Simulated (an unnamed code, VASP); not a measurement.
**InAs: VASP beside the unnamed code**

```
In As
1.0
     0.00000    3.01320    3.01320
     3.01320    0.00000    3.01320
     3.01320    3.01320    0.00000
In As
1 1
Direct
  0.25000 0.25000 0.25000
  0.00000 0.00000 0.00000
```

Alike in both runs: functional LDA; k mesh 12 × 12 × 12; occupations fermi-dirac, width 0.15 eV; no spin polarisation.

The unnamed code relaxed the structure, and its values are those at the end. VASP's run is a single point on that final structure, the one shown.

|  | VASP | unnamed code |
| --- | --- | --- |
| version | VASP 6.6.1 | unnamed code |
| potentials or method | VASP PAW LDA potentials, release 64 (In_d, As), cutoff 520 eV | scalar-relativistic, plane waves, PAW |
| valence electrons in the cell | 18 | 28 |

VASP gave:

* gap on the k mesh at the Fermi level (eV): none
* pressure (GPa): 0.1

**Question.** Estimate the unnamed code's values.

**Answer.** gap on the k mesh at the Fermi level (eV): none; pressure (GPa): 0.0.

LDA's correlation is that of Perdew and Zunger in VASP and of Perdew and Wang (1992) in the unnamed code. A gap of «none» marks a metal or a gap that the smearing closes. VASP's potentials hold 18 valence electrons a cell and the unnamed code's 28, so a difference there can come from the potentials and not from the codes.

How long it took:

- unnamed code: 8.8 s of wall time on 4 threads of an Intel Xeon Platinum 8488C (Sapphire Rapids), started by `dft run input.yaml --threads 4 --pin off --max-ram 10240MiB --backend cpu --events-out ev --progress --plain --runs-dir out`.

Each time is that of a single run on a host shared with other jobs, which can slow it. The unnamed code's time covers its whole relaxation, of 3 steps. The unnamed code was a development build. These times show the scale of the cost.
